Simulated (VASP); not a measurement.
Here is a VASP 6.6.1 calculation.

INCAR

```
SYSTEM = SnWO5
PREC = Accurate
ENCUT = 600
EDIFF = 1E-6
ISMEAR = -1
SIGMA = 0.03
LREAL = .False.
LASPH = .True.
NELM = 120
ALGO = Normal
ISIF = 2
LWAVE = .False.
LCHARG = .False.
GGA = PS
NBANDS = 38
GGA_COMPAT = .False.
```

File KPOINTS:

```
Automatic mesh
0
Gamma
  6 6 4
  0 0 0
```

POSCAR

```
SnWO5
1.0
    3.2995118348      0.0000000000      0.0000000000
    0.0000000000      3.2995118348      0.0000000000
    0.0000000000      0.0000000000      6.4382122671
Sn W O
1 1 5
Direct
    0.5000000000      0.5000000000      0.0000000000
    0.0000000000      0.0000000000      0.5000000000
    0.0000000000      0.5000000000      0.3201715121
    0.0000000000      0.5000000000      0.6798284879
    0.5000000000      0.0000000000      0.3201715121
    0.5000000000      0.0000000000      0.6798284879
    0.0000000000      0.0000000000      0.0000000000
```

Potentials or basis: VASP PAW PBE potentials, release 64 (Sn_d, W_sv, O).

Run with:

```console
$ cat potpaw_PBE.64/Sn_d/POTCAR potpaw_PBE.64/W_sv/POTCAR potpaw_PBE.64/O/POTCAR > POTCAR
$ mpirun -np 1 vasp_std > vasp.out
```

Task: Predict the pressure.

Result: 1.3 GPa.

Task: Estimate the band gap on the k mesh.

Result: Zero (bands 29 and 30 overlap by 0.77 eV).

Task: Estimate the largest force.

Result: 0.137 eV/Å.

Forces on the atoms (eV/Å):
```
Sn   0.000  0.000  0.000
W    0.000  0.000  0.000
O    0.000  0.000 -0.137
O    0.000  0.000  0.137
O    0.000  0.000 -0.137
O    0.000  0.000  0.137
O    0.000  0.000  0.000
```

Caveat: the PAW data sets were made with another functional, which shifts forces and pressure a little; spin-orbit coupling is left out, which moves the levels of the heavy elements.

Run time: the PBEsol single point behind this (7 atoms in its input) needed 2.6 min (wall time) on one MPI rank of virtual AMD Turin. The host was shared with other jobs.
